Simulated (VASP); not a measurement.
MnB6: vibrations by perturbation theory with PBE

MnB6:

```
CELL_PARAMETERS angstrom
2.54118 -2.92285 0.00000
2.54118 2.92285 0.00000
0.00000 0.00000 3.62015
ATOMIC_POSITIONS crystal
Mn 0.00000 0.00000 0.00000
B 0.50000 0.00000 0.25386
B 0.00000 0.50000 0.74614
B 0.50000 0.00000 0.74614
B 0.00000 0.50000 0.25386
B 0.80154 0.80154 0.50000
B 0.19846 0.19846 0.50000
```

```json
{
 "Program": "VASP 6.6.1",
 "Task": "vibrations by perturbation theory",
 "Functional": "PBE",
 "Potentials or basis": "VASP PAW PBE potentials, release 64 (Mn_pv, B)",
 "Cutoff": "520 eV",
 "k mesh": "8 × 8 × 8",
 "Occupations": "gaussian, width 0.1 eV",
 "Spin": "no spin polarisation",
 "Dipole correction": "no",
 "Further INCAR settings": "ALGO = Normal; EDIFF = 1e-08; IBRION = 8; NSW = 1"
}
```

```
Highest phonon frequency at Γ : 1062 cm⁻¹
Most unstable mode            : 202i cm⁻¹
```

Phonon frequencies in cm⁻¹ (negative: imaginary):
```csv
q point,frequencies
"(0.000, 0.000, 0.000)",-202 -1 0 0 309 343 392 402 447 500 508 535 654 752 755 772 833 915 935 959 1062
```

It took 14 min on 4 MPI ranks on Oxide Virtual Turin-like Processor, on a shared host, peak memory 0.6 GiB a rank.

Caveat: some modes are imaginary; the run has no spin polarisation. Spin polarisation is off, so any magnetic state and its effect on volume and gap are missing.
